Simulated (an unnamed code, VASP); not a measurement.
**Two plane-wave programs on MgF2**

The input INCAR:

```
PREC = Accurate
ENCUT = 520
EDIFF = 1E-8
ISMEAR = -1
SIGMA = 0.01
LREAL = F
LASPH = T
NELM = 120
ALGO = Normal
ISIF = 2
LWAVE = F
LCHARG = F
GGA = PE
LEFG = T
NBANDS = 25
GGA_COMPAT = F
```

KPOINTS

```
regular mesh
0
Gamma
  7 7 11
```

File POSCAR:

```
MgF2
1.0
    4.6151966100      0.0000000000      0.0000000000
    0.0000000000      4.6151966100      0.0000000000
    0.0000000000      0.0000000000      3.0477835100
Mg F
2 4
Direct
    0.5000000000      0.5000000000      0.5000000000
    0.0000000000      0.0000000000      0.0000000000
    0.6970798600      0.6970798600      0.0000000000
    0.8029201400      0.1970798600      0.5000000000
    0.3029201400      0.3029201400      0.0000000000
    0.1970798600      0.8029201400      0.5000000000
```

Input for the unnamed code:

```yaml
crystal:
  lattice:
    - [4.61519661, 0.0, 0.0]
    - [0.0, 4.61519661, 0.0]
    - [0.0, 0.0, 3.04778351]
  atoms:
    - { symbol: Mg, position: [0.5, 0.5, 0.5] }
    - { symbol: Mg, position: [0.0, 0.0, 0.0] }
    - { symbol: F, position: [0.69707986, 0.69707986, 0.0] }
    - { symbol: F, position: [0.80292014, 0.19707986, 0.5] }
    - { symbol: F, position: [0.30292014, 0.30292014, 0.0] }
    - { symbol: F, position: [0.19707986, 0.80292014, 0.5] }
kpoints:
  mp_grid: { grid: [7, 7, 11] }
scf:
  occupations: { method: fermi_dirac, width: 0.01 }
hamiltonian:
  xc: pbe
  pseudopotentials: { kind: paw }
output:
  forces: true
  stress: true
  populations: true
  efg: { quadrupole_moments_barn: { Mg: 0.1994 }, contact_densities: true }
```

Alike in both runs: task electric field gradients; functional PBE; k mesh 7 × 7 × 11; occupations fermi-dirac, width 0.01 eV; no spin polarisation.

|  | VASP | unnamed code |
| --- | --- | --- |
| version | VASP 6.6.1 | unnamed code |
| potentials or method | VASP PAW PBE potentials, release 64 (Mg, F) | plane-wave PAW, scalar-relativistic |
| plane-wave cutoff (eV) | 520 | 420 |
| valence electrons in the cell | 32 | 48 |

|  | VASP | unnamed code | unnamed code less VASP |
| --- | --- | --- | --- |
| gap on the k mesh at the Fermi level (eV) | 7.13 | 7.17 | +0.040 |
| pressure (GPa) | 4.3 | 5.2 | +0.86 |
| traceless stress, the component that is largest in VASP (GPa) | 0.14 | 0.19 | +0.050 |
| rms of the force components (eV/Å) | 0.011 | 0.011 | +0.0005 |
| size of Vzz on the site where it differs most (V/Å²) | 6.6 | 7.5 | +0.86 |

Atom by atom the forces differ by 0.001 eV/Å (rms over components). VASP's potentials hold 32 valence electrons a cell and the unnamed code's 48, so a difference there can come from the potentials and not from the codes.

Time and hardware:

- unnamed code: 9.3 s of wall time on 1 thread of an Arm Neoverse V1, started by `dft run input.yaml --threads 1 --pin off --max-ram 3072MiB --backend cpu --events-out ev --progress --plain --runs-dir out`.

Each time is that of a single run on a shared host, so it is rough. A time includes anything else that the run computed. The unnamed code was a development build.
